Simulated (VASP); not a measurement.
Here is a VASP 6.6.1 calculation.

POSCAR

```
PdSeO
1.0
    3.3791011829      0.0000000000      0.0000000000
   -1.6895505914      2.9263874663      0.0000000000
    0.0000000000      0.0000000000     29.3526821848
Pd O Se
1 1 1
Direct
    0.0000000000      0.0000000000      0.3116441162
    0.3333333333      0.6666666667      0.3434221421
    0.6666666667      0.3333333333      0.2647815372
```

Contents of INCAR.step1:

```
SYSTEM = PdSeO
PREC = Accurate ; ENCUT = 520
EDIFF = 1E-5 ; ISMEAR = 0
SIGMA = 0.01 ; LREAL = .False.
LASPH = .True. ; NELM = 60
ALGO = Normal ; ISIF = 2
LWAVE = .True. ; LCHARG = .False.
LDIPOL = .True. ; IDIPOL = 3
DIPOL = 0.5 0.5 0.307 ; GGA = PE
NBANDS = 18
```

File INCAR.step2:

```
SYSTEM = PdSeO
PREC = Accurate ; ENCUT = 520
EDIFF = 1E-6 ; ISMEAR = 0
SIGMA = 0.01 ; LREAL = .False.
LASPH = .True. ; NELM = 60
ALGO = Normal ; ISIF = 2
LWAVE = .False. ; LCHARG = .False.
LDIPOL = .True. ; IDIPOL = 3
DIPOL = 0.5 0.5 0.307 ; GGA = PE
LHFCALC = .True. ; HFSCREEN = 0.2079
PRECFOCK = Normal ; ISTART = 1
NBANDS = 18
```

Contents of KPOINTS:

```
Automatic mesh
0
Gamma
  6 6 1
  0 0 0
```

Potentials or basis: VASP PAW PBE potentials, release 64 (Pd, O, Se).

Run with:

```bash
$ cat potpaw_PBE.64/Pd/POTCAR potpaw_PBE.64/O/POTCAR potpaw_PBE.64/Se/POTCAR > POTCAR
$ cp INCAR.step1 INCAR
$ mpirun -np 1 vasp_std > vasp.out
$ cp INCAR.step2 INCAR
$ mpirun -np 1 vasp_std > vasp.out
```

Problem. Predict the band gap on the k mesh.

Solution. 1.24 eV (least direct gap 2.19 eV).

Problem. Estimate the largest force.

Solution. 0.378 eV/Å.

Forces on the atoms (eV/Å):
```
Pd   0.000  0.000  0.120
O    0.000  0.000 -0.378
Se   0.000  0.000  0.258
```

Caveat: the PAW data sets were made with another functional, which shifts forces and pressure a little.

Run time: the HSE06 single point behind this (3 atoms in its input) took 31 min on one MPI rank of AMD EPYC 7R13 (Zen 3). The host was shared with other jobs.
